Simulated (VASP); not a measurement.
Runs of VASP 6.6.1 on Cr. The structure is that of space group Im-3m (No. 229), or close to it. The cells are those of the table. 

| task | cell | k mesh | cutoff (eV) | gap on the mesh (eV) | pressure (GPa) | relaxed volume (Å³/atom) |
| --- | --- | --- | --- | --- | --- | --- |
| relaxation of cell and atoms | relaxed from a = 2.544 Å, angles 109.5°, 1 atom | 10 × 10 × 10 | 600 | none | -0.3 | 11.38 |
| single point | a = 2.453 Å, angles 109.5°, 1 atom | 10 × 10 × 10 | 520 | none | 0.4 | - |
| single point | a = 2.450 Å, angles 109.5°, 1 atom | 20 × 20 × 20 | 520 | none | 0.6 | - |
| relaxation of cell and atoms | relaxed from a = 2.453 Å, angles 109.5°, 1 atom | 20 × 20 × 20 | 600 | none | 0.0 | (a) |

Alike in all rows: level r2SCAN; potentials or basis VASP PAW PBE potentials, release 64 (Cr_pv); no spin polarisation; smearing gaussian 0.1 eV.

Task: Estimate the missing entries.

Result: (a) 11.34.

Caveats: the PAW data sets were made with another functional, which shifts forces and pressure a little; the run has no spin polarisation.

A gap of «none» marks levels without a gap at the run's occupations.

Wall time of the runs: r2SCAN single point (2 runs), 20 to 74 s each; r2SCAN cell relaxation (2 runs), 1.8 to 3.9 min each. They ran on one MPI rank of Intel Xeon 6975P-C. Launch command: `mpirun -np 1 vasp_std > vasp.out`. Each time covers all that its run computed. The hosts were shared, so the times are rough.
